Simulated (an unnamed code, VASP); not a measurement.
Two plane-wave programs on C3N4

```
CELL_PARAMETERS angstrom
4.57736 0.00000 0.00000
-2.28868 3.96411 0.00000
0.00000 0.00000 4.64490
ATOMIC_POSITIONS crystal
C 0.50000 0.00000 0.00000
C 0.00000 0.50000 0.00000
C 0.50000 0.50000 0.00000
N 0.00000 0.00000 0.25968
N 0.00000 0.00000 0.74032
N 0.33333 0.66667 0.50000
N 0.66667 0.33333 0.50000
```

Change from the starting cell: species swapped into the Hf4Al3 type (P6/mmm, No. 191).

Alike in both runs: task single point; functional PBE; k mesh 6 × 6 × 4; occupations gaussian, width 0.1 eV; no spin polarisation.

|  | VASP | unnamed code |
| --- | --- | --- |
| version | VASP 6.6.1 | unnamed code |
| potentials or method | VASP PAW PBE potentials, release 64 (C, N) | scalar-relativistic, plane waves, PAW |
| plane-wave cutoff (eV) | 520 | 420 |
| valence electrons in the cell | 32 | 32 |

VASP gave:

```
gap on the k mesh at the Fermi level (eV) : none
rms of the force components (eV/Å)        : 0.307
```

Task: What did the unnamed code give for the same quantities?

Result: gap on the k mesh at the Fermi level (eV): none; rms of the force components (eV/Å): 0.306.

Atom by atom the forces differ by 0.000 eV/Å (rms over components). A gap of «none» marks a metal or a gap that the smearing closes.

Run times:

- unnamed code: 2 s of wall time on 1 thread of an Arm Neoverse V2, started by `dft run input.yaml --threads 1 --pin off --max-ram 2048MiB --backend cpu --events-out ev --progress --plain --runs-dir out`.

Each run was timed once on a host shared with other jobs, which can slow it. A run may also have computed things that aren't shown. The unnamed code was a development build. These times show the scale of the cost.
